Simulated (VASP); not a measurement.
Wanted: the native input for a VASP 6.6.1 run.

* Task: single point
* Functional: RPBE
* Potentials or basis: VASP PAW PBE potentials, release 64 (Ga_d, Ge_d)
* Cutoff: 500 eV
* k mesh: 6 × 6 × 6
* Occupations: methfessel-paxton, width 0.05 eV
* Spin: no spin polarisation
* Dipole correction: no
* Further INCAR settings: ALGO = Normal; EDIFF = 1e-06; NBANDS = 36

The structure of GaGe3 lies in POSCAR:

```
GaGe3
1.0
    4.2784700000      0.0000000000      0.0000000000
    0.0000000000      4.2784700000      0.0000000000
    0.0000000000      0.0000000000      4.2784700000
Ga Ge
1 3
Direct
    0.0000000000      0.0000000000      0.0000000000
    0.0000000000      0.5000000000      0.5000000000
    0.5000000000      0.0000000000      0.5000000000
    0.5000000000      0.5000000000      0.0000000000
```

One way to write it, as run:

INCAR

```
SYSTEM = GaGe3
  PREC = Accurate
  ENCUT = 500
  EDIFF = 1E-6
  ISMEAR = 1
  SIGMA = 0.05
  LREAL = .FALSE.
  LASPH = .TRUE.
  NELM = 120
  ALGO = Normal
  ISIF = 2
  LWAVE = .FALSE.
  LCHARG = .FALSE.
  GGA = RP
  NBANDS = 36
  GGA_COMPAT = .FALSE.
```

KPOINTS

```
Automatic mesh
0
G
  6 6 6
  0 0 0
```

Potentials or basis: VASP PAW PBE potentials, release 64 (Ga_d, Ge_d).

Launch:

```bash
$ cat potpaw_PBE.64/Ga_d/POTCAR potpaw_PBE.64/Ge_d/POTCAR > POTCAR
$ mpirun -np 1 vasp_std > vasp.out
```

Results of the run:

| Property | Result |
| --- | --- |
| Pressure | 1.5 GPa |
| Band gap on the k mesh | zero (an odd number of electrons rules out a gap without spin polarisation) |

Caveat: the PAW data sets were made with another functional, which shifts forces and pressure a little; an odd number of electrons without spin polarisation forces a metal; a magnetic or distorted state may lie lower.

Wall time 15 s on 1 thread of Intel Xeon 8481C, with other jobs on the host, peak memory 0.2 GiB.
